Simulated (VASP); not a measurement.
Here is a VASP 6.6.1 calculation.

File POSCAR:

```
Te2Mo
1.0
    3.3980303197      0.0000000028      0.0000000000
   -1.6990151622      2.9427805783      0.0000000000
    0.0000000000      0.0000000000      7.2500426218
Te Mo
2 1
Direct
    0.3333333333      0.6666666667      0.7490513089
    0.3333333333      0.6666666667      0.2509486911
    0.0000000000      0.0000000000      0.0000000000
```

File INCAR.step1:

```
PREC = Accurate
ENCUT = 550
ISMEAR = 1
SIGMA = 0.1
LREAL = False
LASPH = True
NELM = 120
NBANDS = 20
GGA = PE
ALGO = Normal
EDIFF = 1E-5
LWAVE = True
LCHARG = False
GGA_COMPAT = False
```

The input INCAR.step2:

```
PREC = Accurate
ENCUT = 550
EDIFF = 1E-6
ISMEAR = 1
SIGMA = 0.1
LREAL = False
LASPH = True
NELM = 120
ALGO = Normal
ISIF = 2
LWAVE = False
LCHARG = True
METAGGA = R2SCAN
LMIXTAU = True
LELF = True
LVHAR = True
NBANDS = 20
ISTART = 1
GGA_COMPAT = False
```

File KPOINTS:

```
Automatic mesh
0
Gamma
  9 9 2
```

Potentials or basis: VASP PAW PBE potentials, release 64 (Te, Mo_sv).

Command:

```sh
$ cat potpaw_PBE.64/Te/POTCAR potpaw_PBE.64/Mo_sv/POTCAR > POTCAR
$ cp INCAR.step1 INCAR
$ mpirun -np 1 vasp_std > vasp.out
$ cp INCAR.step2 INCAR
$ mpirun -np 1 vasp_std > vasp.out
```

Q: Estimate the band gap on the k mesh.

A: 0.90 eV (least direct gap 1.30 eV).

Q: What does it give for the pressure?

A: 10.1 GPa.

Forces in eV/Å, atoms in the order of the input:
```
Te   0.000  0.000 -0.025
Te   0.000  0.000  0.025
Mo   0.000  0.000  0.000
```

Caveat: the k points lie up to 0.43 Å⁻¹ apart; the PAW data sets were made with another functional, which shifts forces and pressure a little; spin-orbit coupling is left out, which moves the levels of the heavy elements. A k mesh can miss the band edges.

Run time: the r2SCAN single point behind this (3 atoms in its input) took 2.6 min on one MPI rank of Intel Xeon (Emerald Rapids). The host was shared, so the time is rough.
